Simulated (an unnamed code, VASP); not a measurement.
**Two plane-wave programs on Si**

Contents of INCAR:

```
SYSTEM = Si
PREC = Accurate
ENCUT = 600
EDIFF = 1E-6
ISMEAR = 0
SIGMA = 0.1
LREAL = .False.
LASPH = .True.
NELM = 80
ALGO = Normal
ISIF = 3
LWAVE = .False.
LCHARG = .False.
GGA = PE
IBRION = 2
NSW = 90
EDIFFG = -0.04
```

KPOINTS

```
Automatic mesh
0
Gamma
  3 3 4
  0 0 0
```

The input POSCAR:

```
Si
1.0
    5.9432519300      0.0000000000      0.0000000000
   -2.9716259600      5.1470071500      0.0000000000
    0.0000000000      0.0000000000      5.4112708100
Si
12
Direct
    0.7100800500      0.6495800300      0.5725860000
    0.9394999700      0.2899199500      0.5725860000
    0.9394999700      0.6495800300      0.9274140000
    0.3504199700      0.2899199500      0.9274140000
    0.6495800300      0.9394999700      0.4274140000
    0.0605000300      0.3504199700      0.0725860000
    0.0605000300      0.7100800500      0.4274140000
    0.6495800300      0.7100800500      0.0725860000
    0.2899199500      0.9394999700      0.0725860000
    0.2899199500      0.3504199700      0.4274140000
    0.7100800500      0.0605000300      0.9274140000
    0.3504199700      0.0605000300      0.5725860000
```

Input for the unnamed code:

```yaml
crystal:
  lattice:
    - [5.94325193, 0.0, 0.0]
    - [-2.97162596, 5.14700715, 0.0]
    - [0.0, 0.0, 5.41127081]
  atoms:
    - { symbol: Si, position: [0.71008005, 0.64958003, 0.572586] }
    - { symbol: Si, position: [0.93949997, 0.28991995, 0.572586] }
    - { symbol: Si, position: [0.93949997, 0.64958003, 0.927414] }
    - { symbol: Si, position: [0.35041997, 0.28991995, 0.927414] }
    - { symbol: Si, position: [0.64958003, 0.93949997, 0.427414] }
    - { symbol: Si, position: [0.06050003, 0.35041997, 0.072586] }
    - { symbol: Si, position: [0.06050003, 0.71008005, 0.427414] }
    - { symbol: Si, position: [0.64958003, 0.71008005, 0.072586] }
    - { symbol: Si, position: [0.28991995, 0.93949997, 0.072586] }
    - { symbol: Si, position: [0.28991995, 0.35041997, 0.427414] }
    - { symbol: Si, position: [0.71008005, 0.06050003, 0.927414] }
    - { symbol: Si, position: [0.35041997, 0.06050003, 0.572586] }
basis:
  ecutwfc: 420
kpoints:
  mp_grid: { grid: [3, 3, 4] }
hamiltonian:
  xc: pbe
scf:
  occupations: { method: gaussian, width: 0.1 }
  lower_state_search: "off"
output:
  forces: true
  stress: true
  eigenvalues: true
relax:
  adjacent_minimum: "off"
  f_tol: 0.04
  max_steps: 70
  cell: { stress_tol: 0.4 }
```

Alike in both runs: task relaxation of cell and atoms; functional PBE; k mesh 3 × 3 × 4; occupations gaussian, width 0.1 eV; no spin polarisation.

|  | VASP | unnamed code |
| --- | --- | --- |
| version | VASP 6.6.1 | unnamed code |
| potentials or method | VASP PAW PBE potentials, release 64 (Si), cutoff 600 eV | scalar-relativistic, plane waves, PAW |
| valence electrons in the cell | 48 | 48 |

VASP gave:

```
gap on the k mesh at the Fermi level, each at its own relaxed structure (eV) : none
relaxed volume (Å³/atom)                                                     : 18.87
relaxed length of the cell vector where the two differ most in proportion (Å)              : 6.777
```

Q: Estimate the unnamed code's values.

A: gap on the k mesh at the Fermi level, each at its own relaxed structure (eV): none; relaxed volume (Å³/atom): 18.93; relaxed length of the cell vector where the two differ most in proportion (Å): 6.786.

A gap of «none» marks a metal or a gap that the smearing closes.

The k mesh is coarse, so the values compare programs but aren't converged. Noted on VASP's run: the volume moved by over 15 %.

Run times:

- unnamed code: 207 s of wall time on 1 thread of an Intel Xeon at 2.5 GHz (Skylake/Cascade Lake), started by `dft run input.yaml --threads 1 --pin off --max-ram 2560MiB --backend cpu --events-out ev --progress --plain --runs-dir out`.

Each time is that of a single run on a host shared with other jobs, which can slow it. The unnamed code's time covers its whole relaxation, of 17 steps. The unnamed code was a development build. These times show the scale of the cost.
